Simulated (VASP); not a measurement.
Wanted: the native input for a VASP 6.6.1 run.

- Task: relaxation of cell and atoms
- Functional: PBEsol
- Potentials or basis: VASP PAW PBE potentials, release 64 (Cs_sv)
- Cutoff: 500 eV
- k mesh: 9 × 9 × 9
- Occupations: fermi-dirac, width 0.08 eV
- Spin: no spin polarisation
- Dipole correction: no
- Further INCAR settings: ALGO = Normal; EDIFF = 1e-07; IBRION = 2; EDIFFG = -0.005; NSW = 60; ISIF = 3

The structure of Cs lies in POSCAR:

```
Cs
1.0
    0.0000000000      3.8081082638      3.8081082638
    3.8081082638      0.0000000000      3.8081082638
    3.8081082638      3.8081082638      0.0000000000
Cs
1
Direct
    0.0000000000      0.0000000000      0.0000000000
```

This isn't the form of Cs at room conditions, which is bcc.

One way to write it, as run:

INCAR

```
PREC = Accurate
ENCUT = 500
EDIFF = 1E-7
ISMEAR = -1
SIGMA = 0.08
LREAL = F
LASPH = T
NELM = 120
ALGO = Normal
ISIF = 3
LWAVE = F
LCHARG = F
GGA = PS
IBRION = 2
NSW = 60
EDIFFG = -0.005
GGA_COMPAT = F
NELMIN = 4
```

KPOINTS

```
regular mesh
0
Gamma
  9 9 9
```

Potentials or basis: VASP PAW PBE potentials, release 64 (Cs_sv).

The run is started by

```bash
$ cat potpaw_PBE.64/Cs_sv/POTCAR > POTCAR
$ mpirun -np 1 vasp_std > vasp.out
```

Results of the run:

```json
{
  "Relaxed volume": "108.31 Å³/atom",
  "Relaxed cell": "a = 5.350 Å, b = 5.350 Å, c = 5.350 Å, α = 60.00°, β = 60.00°, γ = 60.00°",
  "Space group after relaxing (to 0.1 Å)": "Fm-3m (No. 225)",
  "Energy gained by relaxing": "0.3 meV/atom",
  "Ionic steps": "4",
  "Pressure after relaxing": "0.0 GPa",
  "Band gap on the k mesh": "zero (an odd number of electrons rules out a gap without spin polarisation)"
}
```

Caveat: the PAW data sets were made with another functional, which shifts forces and pressure a little; spin-orbit coupling is left out, which moves the levels of the heavy elements.

Run time: 58 s on 1 thread of Intel Xeon 8481C, with other jobs on the host, peak memory 0.25 GiB.
